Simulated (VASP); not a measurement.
A run of VASP 6.6.1:

Contents of INCAR:

```
SYSTEM = H7C16N2
PREC     = Accurate       ! precision mode
ENCUT    = 520            ! plane-wave cutoff, eV
EDIFF    = 1E-6           ! SCF threshold, eV
ISMEAR   = 0              ! smearing method
SIGMA    = 0.05           ! smearing width, eV
LREAL    = Auto         
LASPH    = .TRUE.         ! aspherical terms in the spheres
NELM     = 150            ! most SCF steps
ALGO     = Normal         ! electronic algorithm
ISIF     = 2              ! what is computed and relaxed
LWAVE    = .FALSE.        ! write WAVECAR
LCHARG   = .FALSE.        ! write CHGCAR
ISPIN    = 2              ! spin polarisation
MAGMOM   = 0 0 0 0 0 0 0 0 0 0 0 0 0 0 0 0 0 0 0 0 0 0 0 1 0 ! initial moments
LORBIT   = 11             ! projections on sites
GGA      = CA             ! functional
NBANDS   = 62             ! bands
```

KPOINTS

```
regular mesh
0
G
  3 3 1
  0 0 0
```

File POSCAR:

```
H7C16N2
1.0
    5.0487420000      0.0000000000      0.0000000000
    2.5243710000      4.3723390000      0.0000000000
    0.0000000000      0.0000000000     17.7764260000
H C N
7 16 2
Direct
    0.1666667000      0.1666667000      0.0562543000
    0.6666667000      0.1666667000      0.0562543000
    0.1666667000      0.6666667000      0.0562543000
    0.6666667000      0.6666667000      0.0562543000
    0.5004331851      0.0025814086      0.3235045919
    0.0020156992      0.4991401683      0.3234672796
    0.5003522379      0.4969764971      0.3234966203
    0.1666667000      0.1666667000      0.1181340000
    0.6666667000      0.1666667000      0.1181340000
    0.1666667000      0.6666667000      0.1181340000
    0.6666667000      0.6666667000      0.1181340000
   -0.1666667000      0.3333333000      0.1471210000
    0.3333333000      0.3333333000      0.1471210000
   -0.1666667000      0.8333333000      0.1471210000
    0.3333333000      0.8333333000      0.1471210000
   -0.1663101659      0.3325684426      0.2344328597
    0.3333742680      0.3333014373      0.2335837172
   -0.1663424902      0.8337490485      0.2344182871
    0.3326786043      0.8336497122      0.2345144479
   -0.0000933956      0.0000351407      0.2543056663
    0.4994130053      0.0014092302      0.2611050034
    0.0013155693      0.4993542677      0.2610125275
    0.4994244763      0.4991564656      0.2610956664
   -0.0251925880      0.0093818441      0.4054218094
    0.1979794687     -0.0948866312      0.4338081555
```

Potentials or basis: VASP PAW LDA potentials, release 64 (H, C, N).

The run is started by

```console
$ cat potpaw_LDA.64/H/POTCAR potpaw_LDA.64/C/POTCAR potpaw_LDA.64/N/POTCAR > POTCAR
$ mpirun -np 1 vasp_std > vasp.out
```

Hardware: 1 thread of Intel(R) Xeon(R) Platinum 8375C CPU @ 2.90GHz (Ice Lake), on a shared host.

Q: How long does it take, and how much memory?

A: Run time: 13 min on 1 thread of Intel(R) Xeon(R) Platinum 8375C CPU @ 2.90GHz (Ice Lake), with other jobs on the host, peak memory 0.5 GiB. Counts: scf iterations 27, k points 5.
